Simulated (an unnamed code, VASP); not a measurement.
Two plane-wave programs on Ni

Contents of POSCAR:

```
Ni
1.0
    0.0000000000      1.7659800000      1.7659800000
    1.7659800000      0.0000000000      1.7659800000
    3.5319600000      3.5319600000      0.0000000000
Ni
2
Direct
    0.0000000000      0.0000000000      0.0000000000
    0.0000000000      0.0000000000      0.5000000000
```

INCAR.step1

```
SYSTEM = Ni
PREC     = Accurate       ! precision mode
ENCUT    = 520            ! plane-wave cutoff, eV
ISMEAR   = -1             ! smearing method
SIGMA    = 0.05           ! smearing width, eV
LREAL    = .False.        ! projectors in reciprocal space
LASPH    = .True.         ! aspherical terms in the spheres
NELM     = 100            ! most SCF steps
NBANDS   = 17             ! bands
GGA      = PE             ! functional
ALGO     = Normal         ! electronic algorithm
EDIFF    = 1E-4           ! SCF threshold, eV
LWAVE    = .True.         ! write WAVECAR
LCHARG   = .False.        ! write CHGCAR
```

INCAR.step2

```
SYSTEM = Ni
PREC     = Accurate       ! precision mode
ENCUT    = 520            ! plane-wave cutoff, eV
EDIFF    = 1E-6           ! SCF threshold, eV
ISMEAR   = -1             ! smearing method
SIGMA    = 0.05           ! smearing width, eV
LREAL    = .False.        ! projectors in reciprocal space
LASPH    = .True.         ! aspherical terms in the spheres
NELM     = 100            ! most SCF steps
ALGO     = Normal         ! electronic algorithm
ISIF     = 2              ! what is computed and relaxed
LWAVE    = .False.        ! write WAVECAR
LCHARG   = .False.        ! write CHGCAR
METAGGA  = R2SCAN         ! meta-GGA
LMIXTAU  = .True.       
NBANDS   = 17             ! bands
ISTART   = 1
```

The input KPOINTS:

```
regular mesh
0
Gamma
  12 12 6
  0 0 0
```

Input for the unnamed code:

```yaml
crystal:
  lattice:
    - [0.0, 1.76598, 1.76598]
    - [1.76598, 0.0, 1.76598]
    - [3.53196, 3.53196, 0.0]
  atoms:
    - { symbol: Ni, position: [0.0, 0.0, 0.0] }
    - { symbol: Ni, position: [0.0, 0.0, 0.5] }
hamiltonian:
  xc: r2scan
  pseudopotentials: { kind: paw }
basis:
  ecutwfc: 500
kpoints:
  mp_grid: { grid: [12, 12, 6] }
scf:
  occupations: { method: fermi_dirac, width: 0.05 }
  lower_state_search: "off"
output:
  forces: true
  stress: true
```

Alike in both runs: task single point; functional r2SCAN; k mesh 12 × 12 × 6; occupations fermi-dirac, width 0.05 eV; no spin polarisation.

|  | VASP | unnamed code |
| --- | --- | --- |
| version | VASP 6.6.1 | unnamed code |
| potentials or method | VASP PAW PBE potentials, release 64 (Ni) | PAW, plane waves, scalar-relativistic |
| plane-wave cutoff (eV) | 520 | 500 |
| valence electrons in the cell | 20 | 36 |

The unnamed code gave:

- pressure (GPa): -11.8

Task: What did VASP give for the same quantities?

Result: Pressure (GPa): -11.1.

VASP's potentials were made for PBE, not for r2SCAN. With one functional, cell and mesh, what is left measures potentials, basis and numerics. VASP's potentials hold 20 valence electrons a cell and the unnamed code's 36, so a difference there can come from the potentials and not from the codes.
